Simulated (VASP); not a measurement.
Wanted: the native input for a VASP 6.6.1 run.

```yaml
Task: single point
Functional: PBEsol
Potentials_or_basis: VASP PAW PBE potentials, release 64 (Sb)
Cutoff: 500 eV
k_mesh: 12 × 12 × 12
Occupations: gaussian, width 0.15 eV
Spin: no spin polarisation
Dipole_correction: no
Further_INCAR_settings: ALGO = Normal; EDIFF = 1e-06; NBANDS = 12
```

The structure of Sb lies in POSCAR:

```
Sb
1.0
    2.1506003320      1.2416496806      3.7440000000
   -2.1506003320      1.2416496806      3.7440000000
    0.0000000000     -2.4832993611      3.7440000000
Sb
2
Direct
    0.1612969738      0.2659189236      0.2136079487
    0.7663600000      0.7663600000      0.7663600000
```

This cell differs from its parent crystal: atom 1 (Sb) moved by (-0.225, -0.225) A along x and z.

One way to write it, as run:

INCAR

```
SYSTEM = Sb
ALGO     = Normal         ! electronic algorithm
EDIFF    = 1E-6           ! SCF threshold, eV
ENCUT    = 500            ! plane-wave cutoff, eV
GGA      = PS             ! functional
GGA_COMPAT= .FALSE.      
ISIF     = 2              ! what is computed and relaxed
ISMEAR   = 0              ! smearing method
LASPH    = .TRUE.         ! aspherical terms in the spheres
LCHARG   = .FALSE.        ! write CHGCAR
LREAL    = .FALSE.        ! projectors in reciprocal space
LWAVE    = .FALSE.        ! write WAVECAR
NBANDS   = 12             ! bands
NELM     = 120            ! most SCF steps
PREC     = Accurate       ! precision mode
SIGMA    = 0.15           ! smearing width, eV
```

KPOINTS

```
k-points
0
G
  12 12 12
  0 0 0
```

Potentials or basis: VASP PAW PBE potentials, release 64 (Sb).

The run is started by

```sh
$ cat potpaw_PBE.64/Sb/POTCAR > POTCAR
$ mpirun -np 1 vasp_std > vasp.out
```

It gave:

```json
{
  "Pressure": "5.7 GPa",
  "Largest force": "2.436 eV/Å",
  "Band gap on the k mesh": "zero (bands 5 and 6 overlap by 0.36 eV)"
}
```

Caveat: the cell differs from its parent crystal (atom 1 (Sb) moved by (-0.225, -0.225) A along x and z); the cell stands under pressure; the PAW data sets were made with another functional, which shifts forces and pressure a little; spin-orbit coupling is left out, which moves the levels of the heavy elements.

It took 15 min on 1 thread of Oxide Virtual Turin-like Processor, on a shared host, peak memory 0.57 GiB.
